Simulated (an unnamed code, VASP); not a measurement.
Ni in VASP and in the unnamed code

```
Ni
1.0
     2.54154    0.00000    0.00000
     0.00000    2.54154    0.00000
     0.00000    0.00000    3.59057
Ni
2
Cartesian
  0.0000 0.0000 0.0000
  1.2708 1.2708 1.7953
```

Alike in both runs: task single point; functional RPBE; k mesh 20 × 20 × 15; occupations fermi-dirac, width 0.05 eV; collinear spin.

|  | VASP | unnamed code |
| --- | --- | --- |
| version | VASP 6.6.1 | unnamed code |
| potentials or method | VASP PAW PBE potentials, release 64 (Ni) | plane waves (420 eV) with PAW, scalar-relativistic |
| plane-wave cutoff (eV) | 520 | 420 |
| valence electrons in the cell | 20 | 36 |

The unnamed code gave:

* pressure (GPa): -5.6
* traceless stress, the component that is largest in VASP (GPa): 0.11
* net moment per atom (μB): 0.66
* size of the moment on the site where the two differ most (μB): 0.70

Problem. Which values does VASP return?

Solution. Pressure (GPa): -5.3; traceless stress, the component that is largest in VASP (GPa): 0.09; net moment per atom (μB): 0.65; size of the moment on the site where the two differ most (μB): 0.67.

VASP's potentials were made for PBE, not for RPBE. Site moments also hang on the region over which each program counts them. VASP's potentials hold 20 valence electrons a cell and the unnamed code's 36, so a difference there can come from the potentials and not from the codes.
